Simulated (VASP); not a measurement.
Set up this calculation in VASP 6.6.1, as the native input.

* Task: single point
* Functional: PBEsol
* Potentials or basis: VASP PAW PBE potentials, release 64 (Au)
* Cutoff: 520 eV
* k mesh: 12 × 12 × 1
* Occupations: gaussian, width 0.1 eV
* Spin: no spin polarisation
* Dipole correction: yes
* Further INCAR settings: ALGO = Normal; EDIFF = 1e-07; NBANDS = 42

The structure of Au lies in POSCAR:

```
Au
1.0
    2.8876281861      0.0000000000      0.0000000000
   -1.4438140931      2.5007593659      0.0000000000
    0.0000000000      0.0000000000     26.7886927049
Au
6
Direct
    0.6666666667      0.3333333333      0.2799688691
    0.3333333333      0.6666666667      0.3679813214
    0.0000000000      0.0000000000      0.4559937738
    0.6666666667      0.3333333333      0.5440062262
    0.3333333333      0.6666666667      0.6320186786
    0.0000000000      0.0000000000      0.7200311309
```

These files were run (other wordings do the same):

INCAR

```
PREC = Accurate
ENCUT = 520
EDIFF = 1E-7
ISMEAR = 0
SIGMA = 0.1
LREAL = False
LASPH = True
NELM = 60
ALGO = Normal
ISIF = 2
LWAVE = False
LCHARG = True
LDIPOL = True
IDIPOL = 3
DIPOL = 0.5 0.5 0.500
GGA = PS
LELF = True
LVHAR = True
LVACPOTAV = True
NBANDS = 42
```

KPOINTS

```
Automatic mesh
0
Gamma
  12 12 1
```

Potentials or basis: VASP PAW PBE potentials, release 64 (Au).

Command:

```bash
$ cat potpaw_PBE.64/Au/POTCAR > POTCAR
$ mpirun -np 1 vasp_std > vasp.out
```

Results of the run:

```json
{"Largest force": "0.172 eV/Å", "Band gap on the k mesh": "zero (bands 33 and 34 overlap by 4.67 eV)"}
```

Caveat: the PAW data sets were made with another functional, which shifts forces and pressure a little; spin-orbit coupling is left out, which moves the levels of the heavy elements.

Run time: 2.2 min on 1 thread of Intel(R) Xeon(R) 6975P-C (Granite Rapids) (shared host), peak memory 0.38 GiB.
